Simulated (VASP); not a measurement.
Set up this calculation in VASP 6.6.1, as the native input.

| Item | Value |
| --- | --- |
| Task | single point |
| Functional | LDA |
| Potentials or basis | VASP PAW LDA potentials, release 64 (Ti_sv, Zn) |
| Cutoff | 520 eV |
| k mesh | 12 × 12 × 12 |
| Occupations | gaussian, width 0.15 eV |
| Spin | no spin polarisation |
| Dipole correction | no |
| Further INCAR settings | ALGO = Fast; EDIFF = 1e-06; NBANDS = 32 |

The structure of Ti3Zn lies in POSCAR:

```
Ti3Zn
1.0
    3.9470701327      0.1068851487      0.1068851487
    0.1068851487      3.9470701327      0.1068851487
    0.1068851487      0.1068851487      3.9470701327
Ti Zn
3 1
Direct
    0.0000000000      0.5000000000      0.5000000000
    0.5000000000      0.0000000000      0.5000000000
    0.5000000000      0.5000000000      0.0000000000
    0.0000000000      0.0000000000      0.0000000000
```

The input as run:

INCAR

```
SYSTEM = Ti3Zn
ALGO = Fast
EDIFF = 1E-6
ENCUT = 520
GGA = CA
ISIF = 2
ISMEAR = 0
LASPH = .True.
LCHARG = .False.
LREAL = .False.
LWAVE = .False.
NBANDS = 32
NELM = 100
PREC = Accurate
SIGMA = 0.15
```

KPOINTS

```
k-points
0
Gamma
  12 12 12
  0 0 0
```

Potentials or basis: VASP PAW LDA potentials, release 64 (Ti_sv, Zn).

Command:

```bash
$ cat potpaw_LDA.64/Ti_sv/POTCAR potpaw_LDA.64/Zn/POTCAR > POTCAR
$ mpirun -np 1 vasp_std > vasp.out
```

Results of the run:

```
Pressure               : -2.4 GPa
Band gap on the k mesh : zero (bands 24 and 25 overlap by 0.54 eV)
```

Wall time 24 min on 1 thread of Intel(R) Xeon(R) Platinum 8259CL CPU @ 2.50GHz (Skylake/Cascade Lake) (shared host), peak memory 0.39 GiB.
